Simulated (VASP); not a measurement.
The system is Mg.

```xyz
4
Lattice="5.0270 0.0000 0.0000 0.0000 1.5842 8.2027 0.0000 -1.5842 8.2027" Properties=species:S:1:pos:R:3 pbc="T T T"
Mg    0.0000    0.0000   16.3661
Mg    0.0000    0.0000   10.9810
Mg    0.0000    0.0000    5.4638
Mg    2.5135    0.0000    9.1162
```

This cell differs from its parent crystal: atoms taken out.

| Quantity | Value |
| --- | --- |
| Program | VASP 6.6.1 |
| Task | relaxation of cell and atoms |
| Functional | PBE |
| Potentials or basis | VASP PAW PBE potentials, release 64 (Mg) |
| Cutoff | 600 eV |
| k mesh | 4 × 6 × 6 |
| Occupations | gaussian, width 0.1 eV |
| Spin | no spin polarisation |

At the start: pressure -1.0 GPa; volume 32.66 Å³/atom.

Q: How do energy, volume and symmetry change on relaxing?

A: Over 13 steps the energy falls by 10.4 meV/atom and the volume is 31.15 Å³/atom (-4.6 %); space group Amm2 (No. 38, to 0.1 Å) before and after.

The path:
```tsv
step	energy change (eV)	largest force (eV/Å)	pressure (GPa)	volume (Å³)
1	0.0000	0.0779	-1.04	130.65
2	-0.0267	0.0646	-0.42	126.67
3	-0.0341	0.0604	0.14	123.56
4	-0.0341	0.0602	0.17	123.42
5	-0.0366	0.0586	0.14	123.76
6	-0.0378	0.0573	0.11	124.18
7	-0.0385	0.0547	0.00	124.79
8	-0.0387	0.0523	-0.10	125.37
9	-0.0393	0.0478	-0.08	125.26
10	-0.0403	0.0512	-0.02	124.96
11	-0.0404	0.0674	0.01	124.83
12	-0.0412	0.0486	0.02	124.75
13	-0.0417	0.0168	0.06	124.61
```

Final structure:
```cif
data_structure
_symmetry_space_group_name_H-M 'P 1'
_symmetry_Int_Tables_number 1
_cell_length_a 5.0870
_cell_length_b 8.0716
_cell_length_c 8.0716
_cell_angle_alpha 22.085
_cell_angle_beta 90.000
_cell_angle_gamma 90.000
_cell_volume 124.61
loop_
_atom_site_label
_atom_site_type_symbol
_atom_site_fract_x
_atom_site_fract_y
_atom_site_fract_z
_atom_site_occupancy
Mg1 Mg 0.00000 0.99999 0.99999 1
Mg2 Mg 0.00000 0.67061 0.67061 1
Mg3 Mg 0.00000 0.33544 0.33544 1
Mg4 Mg 0.50000 0.54965 0.54965 1
```

Caveat: the cell differs from its parent crystal (atoms taken out).

Run time: the PBE cell relaxation behind this (4 atoms in its input) needed 4.5 min (wall time) on one MPI rank of Intel Xeon 6975P-C (Granite Rapids). Command: `mpirun -np 1 vasp_std > vasp.out`. The host was shared with other jobs.
